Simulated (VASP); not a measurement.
# MgS (I4/mmm) in VASP: a series of runs

Runs on MgS. Level: PBE. Tasks: single point.

All numbers are computed with VASP 6.6.1; they aren't measurements. Logs are shortened: lines on timing, memory, paths and dates and some standing lists are left out, and cuts for length are marked.

## (1) The cell of the first run

The structure is tetragonal, space group I4/mmm (No. 139). Conventional cell: a = 3.895 Å, b = 3.895 Å, c = 5.017 Å, α = 90.00°, β = 90.00°, γ = 90.00°. Within 3.3 Å of Mg (site symmetry 4/mmm) lie 6 S at 2.51 to 2.75 Å. S (site symmetry 4/mmm) has 6 Mg at 2.51 to 2.75 Å within 3.3 Å.

## (2) Single point, PBE

File INCAR:

```
SYSTEM = MgS
ALGO = Normal ; EDIFF = 1E-6
ENCUT = 600 ; GGA = PE
GGA_COMPAT = .FALSE. ; ISIF = 2
ISMEAR = 0 ; LASPH = .TRUE.
LCHARG = .TRUE. ; LELF = .TRUE.
LREAL = .FALSE. ; LVHAR = .TRUE.
LWAVE = .FALSE. ; NBANDS = 16
NELM = 120 ; PREC = Accurate
SIGMA = 0.1
```

File KPOINTS:

```
k-points
0
G
  6 6 4
  0 0 0
```

File POSCAR:

```
MgS
1.0
    3.8949183690      0.0000000000      0.0000000000
    0.0000000000      3.8949183690      0.0000000000
    0.0000000000      0.0000000000      5.0167649385
Mg S
2 2
Direct
    0.0000000000      0.0000000000      0.0000000000
    0.5000000000      0.5000000000      0.5000000000
    0.5000000000      0.5000000000      0.0000000000
    0.0000000000      0.0000000000      0.5000000000
```

Potentials or basis: VASP PAW PBE potentials, release 64 (Mg, S).

The run is started by

```bash
$ cat potpaw_PBE.64/Mg/POTCAR potpaw_PBE.64/S/POTCAR > POTCAR
$ mpirun -np 1 vasp_std > vasp.out
```

OUTCAR:

```text
SYSTEM = MgS
   EDIFF = 1E-6
   ENCUT = 600
   GGA = PE
   ISIF = 2
   ISMEAR = 0
   LASPH = .TRUE.
   LREAL = .FALSE.
   NELM = 120
   PREC = Accurate

 ion  position               nearest neighbor table
   1  0.000  0.000  0.000-   4 2.51   4 2.51   3 2.75   3 2.75   3 2.75   3 2.75
   2  0.500  0.500  0.500-   3 2.51   3 2.51   4 2.75   4 2.75   4 2.75   4 2.75
   3  0.500  0.500  0.000-   2 2.51   2 2.51   1 2.75   1 2.75   1 2.75   1 2.75
   4  0.000  0.000  0.500-   1 2.51   1 2.51   2 2.75   2 2.75   2 2.75   2 2.75

  LATTYP: Found a simple tetragonal cell.
 ALAT       =     3.8949183690
 C/A-ratio  =     1.2880282623

  Lattice vectors:

 A1 = (   3.8949183690,   0.0000000000,   0.0000000000)
 A2 = (   0.0000000000,   3.8949183690,   0.0000000000)
 A3 = (   0.0000000000,   0.0000000000,   5.0167649385)

Analysis of symmetry for initial positions (statically):
=====================================================================
 Subroutine PRICEL returns following result:

  LATTYP: Found a body centered tetragonal cell.
 ALAT       =     3.8949183690
 C/A-ratio  =     1.2880282623

  Lattice vectors:

 A1 = (  -1.9474591845,  -1.9474591845,  -2.5083824693)
 A2 = (   1.9474591845,   1.9474591845,  -2.5083824692)
 A3 = (   1.9474591845,  -1.9474591845,   2.5083824692)

   2 primitive cells build up your supercell.

 Routine SETGRP: Setting up the symmetry group for a
 simple tetragonal supercell.

 Subroutine GETGRP returns: Found 16 space group operations
 (whereof 16 operations were pure point group operations)
 out of a pool of 16 trial point group operations.

The static configuration has the point symmetry D_4h.

Analysis of symmetry for dynamics (positions and initial velocities):
=====================================================================
 Subroutine PRICEL returns following result:

  LATTYP: Found a body centered tetragonal cell.
 ALAT       =     3.8949183690
 C/A-ratio  =     1.2880282623

  Lattice vectors:

 A1 = (  -1.9474591845,  -1.9474591845,  -2.5083824693)
 A2 = (   1.9474591845,   1.9474591845,  -2.5083824692)
 A3 = (   1.9474591845,  -1.9474591845,   2.5083824692)

   2 primitive cells build up your supercell.

[... 104 lines left out ...]
   LASPH  =      T    aspherical Exc in radial PAW
   ENCUT  =  600.0 eV  44.10 Ry    6.64 a.u.   7.78  7.78 10.02*2*pi/ulx,y,z
   NELM   =    120;   NELMIN=  2; NELMDL= -5     # of ELM steps
   EDIFF  = 0.1E-05   stopping-criterion for ELM
   LREAL  =      F    real-space projection
   EDIFFG = 0.1E-04   stopping-criterion for IOM
   NSW    =      0    number of steps for IOM
   IBRION =     -1    ionic relax: 0-MD 1-quasi-New 2-CG
   NFREE  =      0    steps in history (QN), initial steepest desc. (CG)
   ISIF   =      2    stress and relaxation
   ISYM   =      2    0-nonsym 1-usesym 2-fastsym
   POTIM  = 0.5000    time-step for ionic-motion
   TEBEG  =    0.0;   TEEND  =   0.0 temperature during run
   PSTRESS=    0.0 pullay stress
   NELECT =      16.0000    total number of electrons
   NUPDOWN=      -1.0000    fix difference up-down
   EMIN   =  10.00;   EMAX   =-10.00  energy-range for DOS
   EFERMI =   0.00;   METHOD = LEGACY
   ISMEAR =     0;   SIGMA  =   0.10  broadening in eV -4-tet -1-fermi 0-gaus
   EFERMI_NEDOS =   21; number of points for ismear=-14 and -15
   IALGO  =     38    algorithm
   IMIX   =      4    mixing-type and parameters
     AMIX     =   0.40;   BMIX     =  1.00
     AMIX_MAG =   1.60;   BMIX_MAG =  1.00
  volume/ion in A,a.u.               =      19.03       128.40
  Fermi-wavevector in a.u.,A,eV,Ry     =   0.973437  1.839530 12.892612  0.947580
  Thomas-Fermi vector in A             =   2.103817
   LORBIT       =      0    0 simple, 1 ext, 2 COOP (PROOUT), +10 PAW based schemes
   GGA     = PE    functional components
   LHFCALC =     F    Hartree Fock is set to
   AEXX    =    0.0000 exact exchange contribution
   IVDW    =     0    specifies the selected vdW correction
   LEPSILON=     F    determine dielectric tensor
   LRPA    =     F    only Hartree local field effects (RPA)
 non-spin polarized calculation
 Gauss-broadening in eV      SIGMA  =   0.10
  energy-cutoff  :      600.00
  volume of cell :       76.11
 maximum number of plane-waves:      2562
 NGX is ok and might be reduce to    32

 number of electron      16.0000000 magnetization

 Free energy of the ion-electron system (eV)
  ---------------------------------------------------
  ext. energy  EPLUGINS =         0.00000000
  ---------------------------------------------------
  free energy    TOTEN  =       -16.83509822 eV

  energy without entropy =      -16.83509822  energy(sigma->0) =      -16.83509822

 E-fermi :   3.6301     XC(G=0):  -9.3602

 val. band max:        3.1923010736   @ k =   0.0000   0.0000   0.0000
 cond. band min:       5.4991127403   @ k =   0.0000   0.0000   0.0000
 fundamental gap:      2.3068116667
 Fermi energy:         3.6301233213

 k-point     1 :       0.0000    0.0000    0.0000
  band No.  band energies     occupation
      1      -9.2140      2.00000
      2      -7.6093      2.00000
      3      -0.6904      2.00000
      4       1.2957      2.00000
      5       1.2957      2.00000
      6       2.7328      2.00000
[... 433 lines left out ...]
      3      -1.3968      2.00000
      4      -1.3968      2.00000
      5       2.4336      2.00000
      6       2.4336      2.00000
[... 8 lines left out ...]
     15      12.3716      0.00000
     16      12.3716      0.00000

 [... further k-points ...]

------------------------ aborting loop because EDIFF is reached ----------------------------------------

  FORCE on cell =-STRESS in cart. coord.  units (eV):
  Direction    XX          YY          ZZ          XY          YZ          ZX
  --------------------------------------------------------------------------------------
  -------------------------------------------------------------------------------------
  Total       -2.6495210     -2.6495210      0.8874290      0.0000000      0.0000000     -0.0000000
  in kB      -55.7772982    -55.7772982     18.6820156      0.0000000      0.0000000     -0.0000000
  external PRESSURE =     -30.9575269 kB  Pullay stress =       0.0000000 kB

 VOLUME and BASIS-vectors are now :
 -----------------------------------------------------------------------------
  energy-cutoff  :      600.00
  volume of cell :       76.11
      direct lattice vectors                 reciprocal lattice vectors
     3.894918369  0.000000000  0.000000000     0.256744790  0.000000000  0.000000000
     0.000000000  3.894918369  0.000000000     0.000000000  0.256744790  0.000000000
     0.000000000  0.000000000  5.016764938     0.000000000  0.000000000  0.199331643

 POSITION                                       TOTAL-FORCE (eV/Angst)
 -----------------------------------------------------------------------------------
      0.00000      0.00000      0.00000        -0.000000     -0.000000      0.000000
      1.94746      1.94746      2.50838        -0.000000     -0.000000      0.000000
      1.94746      1.94746      0.00000         0.000000      0.000000     -0.000000
      0.00000      0.00000      2.50838        -0.000000     -0.000000     -0.000000
 -----------------------------------------------------------------------------------
    total drift:                                0.000000     -0.000000     -0.000000

  FREE ENERGIE OF THE ION-ELECTRON SYSTEM (eV)
  ---------------------------------------------------
  free  energy   TOTEN  =       -16.8350982191 eV

  energy  without entropy=      -16.8350982191  energy(sigma->0) =      -16.83509822
```

Wall time 52 s (1 thread of Intel Xeon 8481C, shared host); peak memory 0.2 GiB.

What came out:

| Property | Result |
| --- | --- |
| Free energy | -16.8351 eV |
| Pressure | -3.1 GPa |
| Band gap on the k mesh | 2.31 eV |

Levels at points of the mesh, in eV from the valence-band top:
```csv
k point,band 4,band 5,band 6,band 7,band 8,band 9,band 10,band 11,band 12,band 13
"(0.00, 0.00, 0.00)",-1.90,-1.90,-0.46,0.00,0.00,2.31,3.01,4.27,7.60,7.60
"(0.50, 0.00, 0.00)",-3.22,-2.35,-2.35,-0.83,-0.83,5.15,5.15,6.88,6.88,7.57
"(0.50, 0.50, 0.00)",-3.97,-1.91,-1.91,-1.14,-1.14,2.67,2.67,4.63,4.63,10.77
"(0.00, 0.00, 0.50)",-2.77,-1.10,-1.10,-1.10,-1.10,4.84,4.84,5.66,5.66,8.09
"(0.50, 0.00, 0.50)",-4.59,-0.76,-0.76,-0.58,-0.58,4.22,4.22,6.23,6.23,7.33
"(0.50, 0.50, 0.50)",-2.90,-2.90,-2.90,-2.71,-2.71,5.37,5.37,7.98,7.98,7.98
```

Caveat: the stress differs along the axes, from -6 to 2 GPa. A k mesh can miss the band edges.

## (3) Single point, PBE

File INCAR:

```
SYSTEM = MgS
PREC = Accurate
ENCUT = 600
EDIFF = 1E-6
ISMEAR = 0
SIGMA = 0.02
LREAL = .False.
LASPH = .True.
NELM = 120
ALGO = Normal
ISIF = 2
LWAVE = .False.
LCHARG = .False.
GGA = PE
NBANDS = 16
GGA_COMPAT = .False.
```

File KPOINTS:

```
regular mesh
0
Gamma
  8 8 6
  0 0 0
```

POSCAR is that of step 2.

Potentials or basis: VASP PAW PBE potentials, release 64 (Mg, S).

The run is started by

```bash
$ cat potpaw_PBE.64/Mg/POTCAR potpaw_PBE.64/S/POTCAR > POTCAR
$ mpirun -np 1 vasp_std > vasp.out
```

OUTCAR:

```text
SYSTEM = MgS
   PREC = Accurate
   ENCUT = 600
   EDIFF = 1E-6
   ISMEAR = 0
   LREAL = .False.
   LASPH = .True.
   NELM = 120
   ISIF = 2
   GGA = PE

 ion  position               nearest neighbor table
   1  0.000  0.000  0.000-   4 2.51   4 2.51   3 2.75   3 2.75   3 2.75   3 2.75
   2  0.500  0.500  0.500-   3 2.51   3 2.51   4 2.75   4 2.75   4 2.75   4 2.75
   3  0.500  0.500  0.000-   2 2.51   2 2.51   1 2.75   1 2.75   1 2.75   1 2.75
   4  0.000  0.000  0.500-   1 2.51   1 2.51   2 2.75   2 2.75   2 2.75   2 2.75

  LATTYP: Found a simple tetragonal cell.
 ALAT       =     3.8949183690
 C/A-ratio  =     1.2880282623

  Lattice vectors:

 A1 = (   3.8949183690,   0.0000000000,   0.0000000000)
 A2 = (   0.0000000000,   3.8949183690,   0.0000000000)
 A3 = (   0.0000000000,   0.0000000000,   5.0167649385)

Analysis of symmetry for initial positions (statically):
=====================================================================
 Subroutine PRICEL returns following result:

  LATTYP: Found a body centered tetragonal cell.
 ALAT       =     3.8949183690
[... 194 lines left out ...]
 cond. band min:       5.4990568773   @ k =   0.0000   0.0000   0.0000
 fundamental gap:      2.3072223199
 Fermi energy:         3.2884211987

 k-point     1 :       0.0000    0.0000    0.0000
  band No.  band energies     occupation
      1      -9.2144      2.00000
      2      -7.6099      2.00000
      3      -0.6907      2.00000
      4       1.2953      2.00000
      5       1.2953      2.00000
      6       2.7324      2.00000
[... 433 lines left out ...]
      3      -0.5317      2.00000
      4      -0.5317      2.00000
      5       1.3292      2.00000
      6       1.3292      2.00000
[... 8 lines left out ...]
     15      11.3843      0.00000
     16      11.3843      0.00000

 [... further k-points ...]

------------------------ aborting loop because EDIFF is reached ----------------------------------------

  FORCE on cell =-STRESS in cart. coord.  units (eV):
  Direction    XX          YY          ZZ          XY          YZ          ZX
  --------------------------------------------------------------------------------------
  -------------------------------------------------------------------------------------
  Total       -2.6542549     -2.6542549      0.8930890      0.0000000      0.0000000      0.0000000
  in kB      -55.8769562    -55.8769562     18.8011680      0.0000000      0.0000000      0.0000000
  external PRESSURE =     -30.9842481 kB  Pullay stress =       0.0000000 kB

 VOLUME and BASIS-vectors are now :
 -----------------------------------------------------------------------------
  energy-cutoff  :      600.00
  volume of cell :       76.11
      direct lattice vectors                 reciprocal lattice vectors
     3.894918369  0.000000000  0.000000000     0.256744790  0.000000000  0.000000000
     0.000000000  3.894918369  0.000000000     0.000000000  0.256744790  0.000000000
     0.000000000  0.000000000  5.016764938     0.000000000  0.000000000  0.199331643

 POSITION                                       TOTAL-FORCE (eV/Angst)
 -----------------------------------------------------------------------------------
      0.00000      0.00000      0.00000         0.000000      0.000000     -0.000000
      1.94746      1.94746      2.50838         0.000000      0.000000      0.000000
      1.94746      1.94746      0.00000        -0.000000     -0.000000     -0.000000
      0.00000      0.00000      2.50838         0.000000      0.000000     -0.000000
 -----------------------------------------------------------------------------------
    total drift:                                0.000000     -0.000000     -0.000000

  FREE ENERGIE OF THE ION-ELECTRON SYSTEM (eV)
  ---------------------------------------------------
  free  energy   TOTEN  =       -16.8359302601 eV

  energy  without entropy=      -16.8359302601  energy(sigma->0) =      -16.83593026
```

stdout:

```text
POSCAR found type information on POSCAR MgS
 POSCAR found :  2 types and       4 ions
 scaLAPACK will be used
 LDA part: xc-table for (Slater+PW92), standard interpolation
 POSCAR, INCAR and KPOINTS ok, starting setup
 FFT: planning ... GRIDC
 FFT: planning ... GRID_SOFT
 FFT: planning ... GRID
 WAVECAR not read
 entering main loop
```

Run time: 99 s. Hardware: 1 thread of Intel Xeon (Emerald Rapids), shared host; peak memory 0.24 GiB.

Results:

```yaml
Free_energy: -16.8359 eV
Pressure: -3.1 GPa
Band_gap_on_the_k_mesh: 2.31 eV
```

Levels at points of the mesh, in eV from the valence-band top:
| k point | band 5 | band 6 | band 7 | band 8 | band 9 | band 10 | band 11 | band 12 |
| --- | --- | --- | --- | --- | --- | --- | --- | --- |
| (0.00, 0.00, 0.00) | -1.90 | -0.46 | 0.00 | 0.00 | 2.31 | 3.01 | 4.27 | 7.60 |
| (0.50, 0.00, 0.00) | -2.35 | -2.35 | -0.83 | -0.83 | 5.15 | 5.15 | 6.88 | 6.88 |
| (0.50, 0.50, 0.00) | -1.91 | -1.91 | -1.14 | -1.14 | 2.67 | 2.67 | 4.63 | 4.63 |
| (0.00, 0.00, 0.50) | -1.10 | -1.10 | -1.10 | -1.10 | 4.84 | 4.84 | 5.66 | 5.66 |
| (0.50, 0.00, 0.50) | -0.76 | -0.76 | -0.58 | -0.58 | 4.22 | 4.22 | 6.23 | 6.23 |
| (0.50, 0.50, 0.50) | -2.90 | -2.90 | -2.71 | -2.71 | 5.37 | 5.37 | 7.98 | 7.98 |

Caveat: the stress differs along the axes, from -6 to 2 GPa.
